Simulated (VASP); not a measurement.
# W in VASP: single point with PBE

Aim: the single point of W with PBE.

All numbers are computed with VASP 6.6.1; they aren't measurements. Logs are shortened: lines on timing, memory, paths and dates and some standing lists are left out, and cuts for length are marked.

## (1) The cell of the first run

The cell holds a slab with vacuum, 3 atoms: a = 2.737 Å, b = 2.737 Å, c = 23.707 Å, α = 90.00°, β = 90.00°, γ = 109.47°.

## (2) Single point, PBE

File INCAR:

```
SYSTEM = W
ALGO     = Normal         ! electronic algorithm
DIPOL    = 0.5 0.5 0.627
EDIFF    = 1E-6           ! SCF threshold, eV
ENCUT    = 400            ! plane-wave cutoff, eV
GGA      = PE             ! functional
GGA_COMPAT= .FALSE.      
IDIPOL   = 3            
ISIF     = 2              ! what is computed and relaxed
ISMEAR   = 1              ! smearing method
LASPH    = .TRUE.         ! aspherical terms in the spheres
LCHARG   = .FALSE.        ! write CHGCAR
LDIPOL   = .TRUE.       
LREAL    = .FALSE.        ! projectors in reciprocal space
LWAVE    = .FALSE.        ! write WAVECAR
NBANDS   = 28             ! bands
NELM     = 120            ! most SCF steps
NELMDL   = -8           
PREC     = Accurate       ! precision mode
SIGMA    = 0.1            ! smearing width, eV
```

File KPOINTS:

```
k-points
0
G
  14 14 1
  0 0 0
```

File POSCAR:

```
W
1.0
    2.7370646297      0.0000000045      0.0000000000
   -0.9123549060      2.5805292699      0.0000000000
    0.0000000000      0.0000000000     23.7066676359
W
3
Direct
    0.4999503505      0.5000496495      0.5325354497
    1.0000935616     -0.0000935616      0.6282809865
    0.5000397864      0.4999602136      0.7206499141
```

Potentials or basis: VASP PAW PBE potentials, release 64 (W_sv).

Started as:

```sh
$ cat potpaw_PBE.64/W_sv/POTCAR > POTCAR
$ mpirun -np 1 vasp_std > vasp.out
```

OUTCAR:

```text
SYSTEM = W
   EDIFF = 1E-6
   ENCUT = 400
   GGA = PE
   ISIF = 2
   ISMEAR = 1
   LASPH = .TRUE.
   LREAL = .FALSE.
   NELM = 120
   NELMDL = -8
   PREC = Accurate

 ion  position               nearest neighbor table
   1  0.500  0.500  0.533-   2 2.77   2 2.77   2 3.18   2 3.19
   2  0.000  1.000  0.628-   3 2.70   3 2.70   1 2.77   1 2.77   3 3.13   3 3.13   1 3.18   1 3.19

   3  0.500  0.500  0.721-   2 2.70   2 2.70   2 3.13   2 3.13

  LATTYP: Found a base centered orthorhombic cell.
 ALAT       =     3.1604899797
 B/A-ratio  =     1.4142135770
 C/A-ratio  =     7.5009469380

  Lattice vectors:

 A1 = (   2.7370646297,   0.0000000045,   0.0000000000)
 A2 = (  -0.9123549060,   2.5805292699,   0.0000000000)
 A3 = (   0.0000000000,   0.0000000000,  23.7066676359)

Analysis of symmetry for initial positions (statically):
=====================================================================
 Subroutine PRICEL returns:
 Original cell was already a primitive cell.

 Routine SETGRP: Setting up the symmetry group for a
 base centered orthorhombic supercell.

 Subroutine GETGRP returns: Found  2 space group operations
 (whereof  2 operations were pure point group operations)
 out of a pool of  8 trial point group operations.

The static configuration has the point symmetry C_1h.

Analysis of symmetry for dynamics (positions and initial velocities):
=====================================================================
 Subroutine PRICEL returns:
 Original cell was already a primitive cell.

 Routine SETGRP: Setting up the symmetry group for a
 base centered orthorhombic supercell.

 Subroutine GETGRP returns: Found  2 space group operations
 (whereof  2 operations were pure point group operations)
 out of a pool of  8 trial point group operations.

The dynamic configuration has the point symmetry C_1h.

 Subroutine INISYM returns: Found  2 space group operations
 (whereof  2 operations are pure point group operations),
 and found     1 'primitive' translations

----------------------------------------------------------------------------------------

                                     Primitive cell

  volume of cell :     167.4420

  direct lattice vectors                    reciprocal lattice vectors
     2.737064630  0.000000004  0.000000000     0.365354909  0.129172472  0.000000000
    -0.912354906  2.580529270  0.000000000    -0.000000001  0.387517402  0.000000000
     0.000000000  0.000000000 23.706667636     0.000000000  0.000000000  0.042182225

  length of vectors
     2.737064630  2.737064630 23.706667636     0.387517402  0.387517402  0.042182225

  position of ions in fractional coordinates (direct lattice)
     0.499950351  0.500049649  0.532535450
     0.000093562  0.999906438  0.628280987
     0.500039786  0.499960214  0.720649914

  ion indices of the primitive-cell ions
   primitive index   ion index
                 1           1
                 2           2
                 3           3

----------------------------------------------------------------------------------------

 KPOINTS: k-points

Automatic generation of k-mesh.
 Grid dimensions read from file:
 generate k-points for:   14   14    1

 Generating k-lattice:

  Cartesian coordinates                     Fractional coordinates (reciprocal lattice)
     0.026096779  0.009226605  0.000000000     0.071428571  0.000000000  0.000000000
    -0.000000000  0.027679814  0.000000000     0.000000000  0.071428571  0.000000000
     0.000000000  0.000000000  0.042182225     0.000000000  0.000000000  1.000000000

  Length of vectors
     0.027679814  0.027679814  0.042182225

  Shift w.r.t. Gamma in fractional coordinates (k-lattice)
     0.000000000  0.000000000  0.000000000

 Subroutine IBZKPT returns following result:
 ===========================================

 Found     57 irreducible k-points:

 Following reciprocal coordinates:
            Coordinates               Weight
  0.000000  0.000000  0.000000      1.000000
  0.071429 -0.000000  0.000000      4.000000
  0.142857  0.000000  0.000000      4.000000
  0.214286 -0.000000  0.000000      4.000000
  0.285714 -0.000000  0.000000      4.000000
  0.357143 -0.000000  0.000000      4.000000
[... 16 lines left out ...]
  0.214286  0.142857  0.000000      4.000000
  0.285714  0.142857  0.000000      4.000000
 [... further k-points ...]
   k-points           NKPTS =     57   k-points in BZ     NKDIM =     57   number of bands    NBANDS=     28
   number of dos      NEDOS =    301   number of ions     NIONS =      3
   total plane-waves  NPLWV =  51840
   dimension x,y,z NGX =    18 NGY =   18 NGZ =  160
   dimension x,y,z NGXF=    36 NGYF=   36 NGZF=  320
   ions per type =               3
   NGX,Y,Z   is equivalent  to a cutoff of  10.93, 10.93, 11.22 a.u.
   NGXF,Y,Z  is equivalent  to a cutoff of  21.87, 21.87, 22.44 a.u.
 SYSTEM =  W
   PREC   = accura    normal or accurate (medium, high low for compatibility)
   ISTART =      0    job   : 0-new  1-cont  2-samecut
   ICHARG =      2    charge: 1-file 2-atom 10-const
   ISPIN  =      1    spin polarized calculation?
   LNONCOLLINEAR =      F non collinear calculations
   LSORBIT =      F    spin-orbit coupling
   LASPH  =      T    aspherical Exc in radial PAW
   ENCUT  =  400.0 eV  29.40 Ry    5.42 a.u.   4.46  4.46 38.66*2*pi/ulx,y,z
   NELM   =    120;   NELMIN=  2; NELMDL= -8     # of ELM steps
   EDIFF  = 0.1E-05   stopping-criterion for ELM
   LREAL  =      F    real-space projection
   EDIFFG = 0.1E-04   stopping-criterion for IOM
   NSW    =      0    number of steps for IOM
   IBRION =     -1    ionic relax: 0-MD 1-quasi-New 2-CG
   NFREE  =      0    steps in history (QN), initial steepest desc. (CG)
   ISIF   =      2    stress and relaxation
   ISYM   =      2    0-nonsym 1-usesym 2-fastsym
   POTIM  = 0.5000    time-step for ionic-motion
   TEBEG  =    0.0;   TEEND  =   0.0 temperature during run
   PSTRESS=    0.0 pullay stress
   NELECT =      42.0000    total number of electrons
   NUPDOWN=      -1.0000    fix difference up-down
   EMIN   =  10.00;   EMAX   =-10.00  energy-range for DOS
   EFERMI =   0.00;   METHOD = LEGACY
   ISMEAR =     1;   SIGMA  =   0.10  broadening in eV -4-tet -1-fermi 0-gaus
   EFERMI_NEDOS =   21; number of points for ismear=-14 and -15
   IALGO  =     38    algorithm
   IMIX   =      4    mixing-type and parameters
     AMIX     =   0.40;   BMIX     =  1.00
     AMIX_MAG =   1.60;   BMIX_MAG =  1.00
  volume/ion in A,a.u.               =      55.81       376.65
  Fermi-wavevector in a.u.,A,eV,Ry     =   1.032452  1.951051 14.503223  1.065957
  Thomas-Fermi vector in A             =   2.166650
   LORBIT       =      0    0 simple, 1 ext, 2 COOP (PROOUT), +10 PAW based schemes
   GGA     = PE    functional components
   LHFCALC =     F    Hartree Fock is set to
   AEXX    =    0.0000 exact exchange contribution
   IVDW    =     0    specifies the selected vdW correction
   LEPSILON=     F    determine dielectric tensor
   LRPA    =     F    only Hartree local field effects (RPA)
 non-spin polarized calculation
 Methfessel and Paxton  Order N= 1 SIGMA  =   0.10
  energy-cutoff  :      400.00
  volume of cell :      167.44
 maximum number of plane-waves:      3103
 NGX is ok and might be reduce to    18

 dipolmoment           0.000000      0.000000      0.102542 electrons x Angstroem

 number of electron      42.0000002 magnetization

 dipolmoment           0.000000      0.000000     -0.004255 electrons x Angstroem

 Free energy of the ion-electron system (eV)
  ---------------------------------------------------
  ext. energy  EPLUGINS =         0.00000000
  ---------------------------------------------------
  free energy    TOTEN  =       -35.89386269 eV

  energy without entropy =      -35.89434018  energy(sigma->0) =      -35.89402185

 E-fermi :  -0.1720     XC(G=0):  -4.8030

 val. band max:       -0.1844138050   @ k =  -0.2857   0.2857   0.0000
 cond. band min:      -0.1680729759   @ k =   0.5000   0.3571   0.0000
 fundamental gap:      0.0163408291
 Fermi energy:        -0.1719765486

 k-point     1 :       0.0000    0.0000    0.0000
  band No.  band energies     occupation
      1     -74.3711      2.00000
      2     -74.1720      2.00000
      3     -74.1223      2.00000
      4     -39.0159      2.00000
      5     -38.5455      2.00000
      6     -38.2738      2.00000
[... 20 lines left out ...]
     27       2.2260      0.00000
     28       2.3120      0.00000

 k-point     2 :       0.0714   -0.0000    0.0000
  band No.  band energies     occupation
      1     -74.3672      2.00000
      2     -74.1689      2.00000
      3     -74.1194      2.00000
      4     -39.0020      2.00000
      5     -38.5597      2.00000
      6     -38.2797      2.00000
[... 20 lines left out ...]
     27       2.2906      0.00000
     28       2.4001      0.00000

 k-point     3 :       0.1429    0.0000    0.0000
  band No.  band energies     occupation
      1     -74.3562      2.00000
      2     -74.1601      2.00000
      3     -74.1111      2.00000
      4     -38.9629      2.00000
      5     -38.6127      2.00000
      6     -38.3045      2.00000
[... 20 lines left out ...]
     27       2.2259      0.00000
     28       2.6803      0.00000

 k-point     4 :       0.2143   -0.0000    0.0000
  band No.  band energies     occupation
      1     -74.3402      2.00000
      2     -74.1474      2.00000
      3     -74.0991      2.00000
      4     -38.9076      2.00000
      5     -38.7250      2.00000
      6     -38.3485      2.00000
[... 20 lines left out ...]
     27       2.1856      0.00000
     28       2.7744      0.00000

 k-point     5 :       0.2857   -0.0000    0.0000
  band No.  band energies     occupation
      1     -74.3223      2.00000
      2     -74.1334      2.00000
      3     -74.0858      2.00000
      4     -38.8924      2.00000
      5     -38.8494      2.00000
      6     -38.4162      2.00000
[... 20 lines left out ...]
     27       2.5908      0.00000
     28       2.8139      0.00000

 k-point     6 :       0.3571   -0.0000    0.0000
  band No.  band energies     occupation
      1     -74.3062      2.00000
      2     -74.1209      2.00000
      3     -74.0738      2.00000
      4     -39.0485      2.00000
      5     -38.8465      2.00000
      6     -38.5490      2.00000
[... 463 lines left out ...]
      5     -38.5396      2.00000
      6     -38.2982      2.00000
[... 20 lines left out ...]
     27       1.8773      0.00000
     28       2.5227      0.00000

 k-point    22 :       0.1429    0.1429    0.0000
  band No.  band energies     occupation
      1     -74.3371      2.00000
      2     -74.1468      2.00000
      3     -74.0991      2.00000
      4     -38.8760      2.00000
      5     -38.7347      2.00000
      6     -38.3190      2.00000
[... 20 lines left out ...]
     27       2.9050      0.00000
     28       2.9152      0.00000

 k-point    23 :       0.2143    0.1429    0.0000
  band No.  band energies     occupation
      1     -74.3210      2.00000
      2     -74.1342      2.00000
      3     -74.0871      2.00000
      4     -38.8343      2.00000
      5     -38.8048      2.00000
      6     -38.3870      2.00000
[... 20 lines left out ...]
     27       2.8418      0.00000
     28       3.3141      0.00000

 k-point    24 :       0.2857    0.1429    0.0000
  band No.  band energies     occupation
      1     -74.3045      2.00000
      2     -74.1208      2.00000
      3     -74.0740      2.00000
      4     -38.9391      2.00000
      5     -38.7837      2.00000
      6     -38.4535      2.00000
[... 20 lines left out ...]
     27       2.9487      0.00000
     28       3.5853      0.00000

 [... further k-points ...]

------------------------ aborting loop because EDIFF is reached ----------------------------------------

 vacuum level on the upper side and lower side of the slab       (xc-potential included)        -0.248        -0.137

  FORCE on cell =-STRESS in cart. coord.  units (eV):
  Direction    XX          YY          ZZ          XY          YZ          ZX
  --------------------------------------------------------------------------------------
  -------------------------------------------------------------------------------------
  Total       -2.4907420     -3.0776547     -1.4395427     -0.8300198      0.0012108     -0.0017123
  in kB      -23.8327949    -29.4486995    -13.7743392     -7.9420881      0.0115854     -0.0163839
  external PRESSURE =     -22.3519445 kB  Pullay stress =       0.0000000 kB

 VOLUME and BASIS-vectors are now :
 -----------------------------------------------------------------------------
  energy-cutoff  :      400.00
  volume of cell :      167.44
      direct lattice vectors                 reciprocal lattice vectors
     2.737064630  0.000000004  0.000000000     0.365354909  0.129172472  0.000000000
    -0.912354906  2.580529270  0.000000000    -0.000000001  0.387517402  0.000000000
     0.000000000  0.000000000 23.706667636     0.000000000  0.000000000  0.042182225

 POSITION                                       TOTAL-FORCE (eV/Angst)
 -----------------------------------------------------------------------------------
      0.91217      1.29039     12.62464         0.001498     -0.001059      0.616163
     -0.91201      2.58029     14.89445        -0.002268      0.001604     -0.615036
      0.91250      1.29016     17.08421         0.000770     -0.000544     -0.001127
 -----------------------------------------------------------------------------------
    total drift:                               -0.000004      0.000003      0.000193

  FREE ENERGIE OF THE ION-ELECTRON SYSTEM (eV)
  ---------------------------------------------------
  free  energy   TOTEN  =       -35.8938626861 eV

  energy  without entropy=      -35.8943401846  energy(sigma->0) =      -35.89402185

 vacuum level on the upper side and lower side of the slab         4.444         4.554
```

It took 9.8 min on 1 thread of Intel Xeon 8481C, shared host; peak memory 0.29 GiB.

What came out:

```
Free energy            : -35.8939 eV
Largest force          : 0.616 eV/Å
Band gap on the k mesh : zero (bands 21 and 22 overlap by 2.05 eV)
```

Forces in eV/Å, atoms in the order of the input:
```
W    0.001 -0.001  0.616
W   -0.002  0.002 -0.615
W    0.001 -0.001 -0.001
```

Caveat: spin-orbit coupling is left out, which moves the levels of the heavy elements.
